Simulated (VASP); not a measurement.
# BN (P2_1/c) in VASP: further runs

BN is run at these levels: PBE; tasks: single point.

Everything below comes from runs of VASP 6.6.1. Logs are shortened: lines on timing, memory, paths and dates and some standing lists are left out, and cuts for length are marked.

## 1. The cell of the first run

Symmetry: P2_1/c, No. 14, monoclinic system. Conventional cell: a = 2.555 Å, b = 4.423 Å, c = 4.799 Å, α = 90.00°, β = 113.82°, γ = 90.00°. B (site symmetry 1) has 4 N at 1.47 to 1.61 Å within 2.0 Å. N (site symmetry 1) has 4 B at 1.47 to 1.61 Å within 2.0 Å.

## 2. Single point, PBE (engineering shear strain xz -0.1400, normal strain along z +0.0000)

INCAR reads:

```
SYSTEM = BN
PREC = Accurate
ENCUT = 600
EDIFF = 1E-6
ISMEAR = 0
SIGMA = 0.05
LREAL = .FALSE.
LASPH = .TRUE.
NELM = 120
ALGO = Normal
ISIF = 2
LWAVE = .FALSE.
LCHARG = .FALSE.
GGA = PE
NBANDS = 26
GGA_COMPAT = .FALSE.
```

KPOINTS reads:

```
regular mesh
0
G
  6 6 10
  0 0 0
```

POSCAR reads:

```
BN
1.0
    4.4226829661      0.0000000000     -0.3095878076
    0.0000000000      4.4226829661      0.0000000000
   -0.1784435456      0.0000000000      2.5491935092
B N
4 4
Direct
    0.1742811368      0.8257188632      0.5000000000
    0.3257188632      0.3257188632      0.0000000000
    0.6742811368      0.6742811368      0.0000000000
    0.8257188632      0.1742811368      0.5000000000
    0.8126115048      0.8126115048      0.5000000000
    0.3126115048      0.6873884952      0.0000000000
    0.6873884952      0.3126115048      0.0000000000
    0.1873884952      0.1873884952      0.5000000000
```

Potentials or basis: VASP PAW PBE potentials, release 64 (B, N).

Started as:

```bash
cat potpaw_PBE.64/B/POTCAR potpaw_PBE.64/N/POTCAR > POTCAR
mpirun -np 1 vasp_std > vasp.out
```

OUTCAR:

```text
SYSTEM = BN
   PREC = Accurate
   ENCUT = 600
   EDIFF = 1E-6
   ISMEAR = 0
   LREAL = .FALSE.
   LASPH = .TRUE.
   NELM = 120
   ISIF = 2
   GGA = PE

 ion  position               nearest neighbor table
   1  0.174  0.826  0.500-   6 1.47   8 1.60   5 1.60   6 1.61
   2  0.326  0.326  0.000-   8 1.47   6 1.60   7 1.60   8 1.61
   3  0.674  0.674  0.000-   5 1.47   7 1.60   6 1.60   5 1.61
   4  0.826  0.174  0.500-   7 1.47   5 1.60   8 1.60   7 1.61
   5  0.813  0.813  0.500-   3 1.47   4 1.60   1 1.60   3 1.61
   6  0.313  0.687  0.000-   1 1.47   2 1.60   3 1.60   1 1.61
   7  0.687  0.313  0.000-   4 1.47   3 1.60   2 1.60   4 1.61
   8  0.187  0.187  0.500-   2 1.47   1 1.60   4 1.60   2 1.61

  LATTYP: Found a simple monoclinic cell.
 ALAT       =     2.5554314012
 B/A-ratio  =     1.7306991547
 C/A-ratio  =     1.7349341861
 COS(beta)  =    -0.1393173450

  Lattice vectors:

 A1 = (  -0.1784435456,   0.0000000000,   2.5491935092)
 A2 = (   0.0000000000,  -4.4226829661,   0.0000000000)
 A3 = (   4.4226829661,   0.0000000000,  -0.3095878076)

Analysis of symmetry for initial positions (statically):
=====================================================================
 Subroutine PRICEL returns:
 Original cell was already a primitive cell.

 Routine SETGRP: Setting up the symmetry group for a
 simple monoclinic supercell.

 Subroutine GETGRP returns: Found  4 space group operations
 (whereof  2 operations were pure point group operations)
 out of a pool of  4 trial point group operations.

The static configuration has the point symmetry S_2 .
 The point group associated with its full space group is C_2h.

Analysis of symmetry for dynamics (positions and initial velocities):
=====================================================================
 Subroutine PRICEL returns:
 Original cell was already a primitive cell.

 Routine SETGRP: Setting up the symmetry group for a
 simple monoclinic supercell.

 Subroutine GETGRP returns: Found  4 space group operations
 (whereof  2 operations were pure point group operations)
 out of a pool of  4 trial point group operations.

The dynamic configuration has the point symmetry S_2 .
 The point group associated with its full space group is C_2h.

 Subroutine INISYM returns: Found  4 space group operations
 (whereof  2 operations are pure point group operations),
 and found     1 'primitive' translations

----------------------------------------------------------------------------------------

                                     Primitive cell

  volume of cell :      49.6182

  direct lattice vectors                    reciprocal lattice vectors
     4.422682966  0.000000000 -0.309587808     0.227220476  0.000000000  0.015905433
     0.000000000  4.422682966  0.000000000     0.000000000  0.226107096  0.000000000
    -0.178443546  0.000000000  2.549193509     0.027594880  0.000000000  0.394212571

  length of vectors
     4.433505298  4.422682966  2.555431401     0.227776486  0.226107096  0.395177212

  position of ions in fractional coordinates (direct lattice)
     0.174281137  0.825718863  0.500000000
     0.325718863  0.325718863  0.000000000
     0.674281137  0.674281137  0.000000000
     0.825718863  0.174281137  0.500000000
     0.812611505  0.812611505  0.500000000
     0.312611505  0.687388495  0.000000000
     0.687388495  0.312611505  0.000000000
     0.187388495  0.187388495  0.500000000

  ion indices of the primitive-cell ions
   primitive index   ion index
                 1           1
                 2           2
                 3           3
                 4           4
                 5           5
                 6           6
                 7           7
                 8           8

----------------------------------------------------------------------------------------

 KPOINTS: regular mesh

Automatic generation of k-mesh.
 Grid dimensions read from file:
 generate k-points for:    6    6   10

 Generating k-lattice:

  Cartesian coordinates                     Fractional coordinates (reciprocal lattice)
     0.037870079  0.000000000  0.002650906     0.166666667  0.000000000 -0.000000000
     0.000000000  0.037684516  0.000000000     0.000000000  0.166666667  0.000000000
     0.002759488  0.000000000  0.039421257     0.000000000  0.000000000  0.100000000

  Length of vectors
     0.037962748  0.037684516  0.039517721

  Shift w.r.t. Gamma in fractional coordinates (k-lattice)
     0.000000000  0.000000000  0.000000000

 Subroutine IBZKPT returns following result:
 ===========================================

 Found    128 irreducible k-points:

 Following reciprocal coordinates:
            Coordinates               Weight
  0.000000  0.000000  0.000000      1.000000
  0.166667  0.000000  0.000000      2.000000
  0.333333  0.000000  0.000000      2.000000
  0.500000  0.000000  0.000000      1.000000
  0.000000  0.166667  0.000000      2.000000
  0.166667  0.166667  0.000000      4.000000
[... 16 lines left out ...]
 -0.000000  0.166667  0.100000      4.000000
  0.166667  0.166667  0.100000      4.000000
 [... further k-points ...]
   k-points           NKPTS =    128   k-points in BZ     NKDIM =    128   number of bands    NBANDS=     26
   number of dos      NEDOS =    301   number of ions     NIONS =      8
   total plane-waves  NPLWV =  25920
   dimension x,y,z NGX =    36 NGY =   36 NGZ =   20
   dimension x,y,z NGXF=    72 NGYF=   72 NGZF=   40
   ions per type =               4   4
   NGX,Y,Z   is equivalent  to a cutoff of  13.50, 13.53, 13.01 a.u.
   NGXF,Y,Z  is equivalent  to a cutoff of  27.00, 27.06, 26.02 a.u.
 SYSTEM =  BN
   PREC   = accura    normal or accurate (medium, high low for compatibility)
   ISTART =      0    job   : 0-new  1-cont  2-samecut
   ICHARG =      2    charge: 1-file 2-atom 10-const
   ISPIN  =      1    spin polarized calculation?
   LNONCOLLINEAR =      F non collinear calculations
   LSORBIT =      F    spin-orbit coupling
   LASPH  =      T    aspherical Exc in radial PAW
   ENCUT  =  600.0 eV  44.10 Ry    6.64 a.u.   8.85  8.83  5.10*2*pi/ulx,y,z
   NELM   =    120;   NELMIN=  2; NELMDL= -5     # of ELM steps
   EDIFF  = 0.1E-05   stopping-criterion for ELM
   LREAL  =      F    real-space projection
[... 7 lines left out ...]
   TEBEG  =    0.0;   TEEND  =   0.0 temperature during run
   PSTRESS=    0.0 pullay stress
   NELECT =      32.0000    total number of electrons
   NUPDOWN=      -1.0000    fix difference up-down
   EMIN   =  10.00;   EMAX   =-10.00  energy-range for DOS
   EFERMI =   0.00;   METHOD = LEGACY
   ISMEAR =     0;   SIGMA  =   0.05  broadening in eV -4-tet -1-fermi 0-gaus
   EFERMI_NEDOS =   21; number of points for ismear=-14 and -15
   IALGO  =     38    algorithm
   IMIX   =      4    mixing-type and parameters
     AMIX     =   0.40;   BMIX     =  1.00
     AMIX_MAG =   1.60;   BMIX_MAG =  1.00
  volume/ion in A,a.u.               =       6.20        41.86
  Fermi-wavevector in a.u.,A,eV,Ry     =   1.414418  2.672862 27.219520  2.000578
  Thomas-Fermi vector in A             =   2.535962
   LORBIT       =      0    0 simple, 1 ext, 2 COOP (PROOUT), +10 PAW based schemes
   GGA     = PE    functional components
   LHFCALC =     F    Hartree Fock is set to
   AEXX    =    0.0000 exact exchange contribution
   IVDW    =     0    specifies the selected vdW correction
   LEPSILON=     F    determine dielectric tensor
   LRPA    =     F    only Hartree local field effects (RPA)
 non-spin polarized calculation
 Gauss-broadening in eV      SIGMA  =   0.05
  energy-cutoff  :      600.00
  volume of cell :       49.62
 maximum number of plane-waves:      1678
   NGX = 17   NGY = 17   NGZ = 11

 number of electron      32.0000007 magnetization

 Free energy of the ion-electron system (eV)
  ---------------------------------------------------
  ext. energy  EPLUGINS =         0.00000000
  ---------------------------------------------------
  free energy    TOTEN  =       -67.94295613 eV

  energy without entropy =      -67.94295613  energy(sigma->0) =      -67.94295613

 E-fermi :   7.4768     XC(G=0): -12.4816

 val. band max:        7.2621743922   @ k =   0.0000   0.0000   0.0000
 cond. band min:      11.7405171665   @ k =   0.5000   0.0000   0.5000
 fundamental gap:      4.4783427743
 Fermi energy:         7.4767869554

 k-point     1 :       0.0000    0.0000    0.0000
  band No.  band energies     occupation
      1     -13.1894      2.00000
      2      -9.2310      2.00000
      3      -9.1087      2.00000
      4      -8.8422      2.00000
      5      -2.9534      2.00000
      6      -2.2709      2.00000
[... 18 lines left out ...]
     25      18.2325      0.00000
     26      18.4995      0.00000

 k-point     2 :       0.1667    0.0000    0.0000
  band No.  band energies     occupation
      1     -13.0430      2.00000
      2      -9.9554      2.00000
      3      -9.1347      2.00000
      4      -8.3499      2.00000
      5      -3.1390      2.00000
      6      -1.8180      2.00000
[... 18 lines left out ...]
     25      18.3456      0.00000
     26      18.3932      0.00000

 k-point     3 :       0.3333    0.0000    0.0000
  band No.  band energies     occupation
      1     -12.6098      2.00000
      2     -10.9922      2.00000
      3      -8.8680      2.00000
      4      -8.2514      2.00000
      5      -3.2321      2.00000
      6      -2.0286      2.00000
[... 572 lines left out ...]
 k-point    23 :      -0.0000    0.1667    0.1000
  band No.  band energies     occupation
      1     -12.8882      2.00000
      2      -9.8998      2.00000
      3      -8.9187      2.00000
      4      -8.2769      2.00000
      5      -3.0241      2.00000
      6      -1.6762      2.00000
[... 18 lines left out ...]
     25      18.4532      0.00000
     26      19.0363      0.00000

 k-point    24 :       0.1667    0.1667    0.1000
  band No.  band energies     occupation
      1     -12.6993      2.00000
      2     -10.1122      2.00000
      3      -9.3067      2.00000
      4      -8.1305      2.00000
      5      -2.9767      2.00000
      6      -1.2963      2.00000
[... 18 lines left out ...]
     25      18.5643      0.00000
     26      19.0609      0.00000

 [... further k-points ...]

------------------------ aborting loop because EDIFF is reached ----------------------------------------

  FORCE on cell =-STRESS in cart. coord.  units (eV):
  Direction    XX          YY          ZZ          XY          YZ          ZX
  --------------------------------------------------------------------------------------
  -------------------------------------------------------------------------------------
  Total        2.2815679      0.7275046      1.5211845      0.0000000      0.0000000     14.9377274
  in kB       73.6720634     23.4911991     49.1192054      0.0000000      0.0000000    482.3407607
  external PRESSURE =      48.7608226 kB  Pullay stress =       0.0000000 kB

 VOLUME and BASIS-vectors are now :
 -----------------------------------------------------------------------------
  energy-cutoff  :      600.00
  volume of cell :       49.62
      direct lattice vectors                 reciprocal lattice vectors
     4.422682966  0.000000000 -0.309587808     0.227220476  0.000000000  0.015905433
     0.000000000  4.422682966  0.000000000     0.000000000  0.226107096  0.000000000
    -0.178443546  0.000000000  2.549193509     0.027594880  0.000000000  0.394212571

 POSITION                                       TOTAL-FORCE (eV/Angst)
 -----------------------------------------------------------------------------------
      0.68157      3.65189      1.22064        -0.190577      0.281401     -0.499846
      1.44055      1.44055     -0.10084         0.190577      0.281401      0.499846
      2.98213      2.98213     -0.20875        -0.190577     -0.281401     -0.499846
      3.56267      0.77079      1.01896         0.190577     -0.281401      0.499846
      3.50470      3.59392      1.02302         0.188534      0.434559      0.899934
      1.38258      3.04010     -0.09678         0.188534     -0.434559      0.899934
      3.04010      1.38258     -0.21281        -0.188534      0.434559     -0.899934
      0.73954      0.82876      1.21658        -0.188534     -0.434559     -0.899934
 -----------------------------------------------------------------------------------
    total drift:                                0.000000     -0.000000      0.000000

  FREE ENERGIE OF THE ION-ELECTRON SYSTEM (eV)
  ---------------------------------------------------
  free  energy   TOTEN  =       -67.9429561334 eV

  energy  without entropy=      -67.9429561334  energy(sigma->0) =      -67.94295613
```

Wall time 3.9 min (1 thread of Intel Xeon 8259CL, shared host); peak memory 0.27 GiB.

What came out:

```yaml
Free_energy: -67.9430 eV
Pressure: 4.9 GPa
Largest_force: 1.017 eV/Å
Band_gap_on_the_k_mesh: 4.48 eV (least direct gap 5.51 eV)
```

Forces in eV/Å, atoms in the order of the input:
```
B   -0.191  0.281 -0.500
B    0.191  0.281  0.500
B   -0.191 -0.281 -0.500
B    0.191 -0.281  0.500
N    0.189  0.435  0.900
N    0.189 -0.435  0.900
N   -0.189  0.435 -0.900
N   -0.189 -0.435 -0.900
```

Stress tensor (GPa, compression positive):
```
 7.37  0.00 48.23
 0.00  2.35  0.00
48.23  0.00  4.91
```

Caveat: the cell differs from its parent crystal (engineering shear strain xz -0.1400, normal strain along z +0.0000); the stress differs along the axes, from 2 to 7 GPa; forces of over 1 eV/Å act on the atoms, so gaps and moduli don't describe the material at rest.

[end of part 1 of 2]
